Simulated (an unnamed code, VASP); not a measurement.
Two plane-wave programs on Ge

```
CELL_PARAMETERS angstrom
4.06587 0.00000 0.00000
-2.03294 3.52115 0.00000
0.00000 0.00000 13.33633
ATOMIC_POSITIONS crystal
Ge 0.00000 0.00000 0.41240
Ge 0.00000 0.00000 0.58760
Ge 0.00000 0.00000 0.91240
Ge 0.00000 0.00000 0.08760
Ge 0.33333 0.66667 0.34420
Ge 0.66667 0.33333 0.65580
Ge 0.66667 0.33333 0.84420
Ge 0.33333 0.66667 0.15580
```

Alike in both runs: task single point; functional PBE; k mesh 15 × 15 × 4; occupations gaussian, width 0.15 eV; no spin polarisation.

|  | VASP | unnamed code |
| --- | --- | --- |
| version | VASP 6.6.1 | unnamed code |
| potentials or method | VASP PAW PBE potentials, release 64 (Ge_d) | scalar-relativistic, plane waves, PAW |
| plane-wave cutoff (eV) | 520 | 420 |
| valence electrons in the cell | 112 | 112 |

|  | VASP | unnamed code | unnamed code less VASP |
| --- | --- | --- | --- |
| gap on the k mesh at the Fermi level (eV) | none | none | - |
| pressure (GPa) | 0.3 | 0.4 | +0.05 |
| traceless stress, the component that is largest in VASP (GPa) | 2.84 | 2.86 | +0.014 |
| rms of the force components (eV/Å) | 0.655 | 0.656 | +0.0012 |

Atom by atom the forces differ by 0.001 eV/Å (rms over components). A gap of «none» marks a metal or a gap that the smearing closes.

Run times:

- unnamed code: 9.4 s of wall time on 4 threads of an Arm Neoverse V2, started by `dft run input.yaml --threads 4 --pin off --max-ram 8192MiB --backend cpu --events-out ev --progress --plain --runs-dir out`.

Each run was timed once on a host shared with other jobs, which can slow it. A time includes anything else that the run computed. The unnamed code was a development build. These times show the scale of the cost.
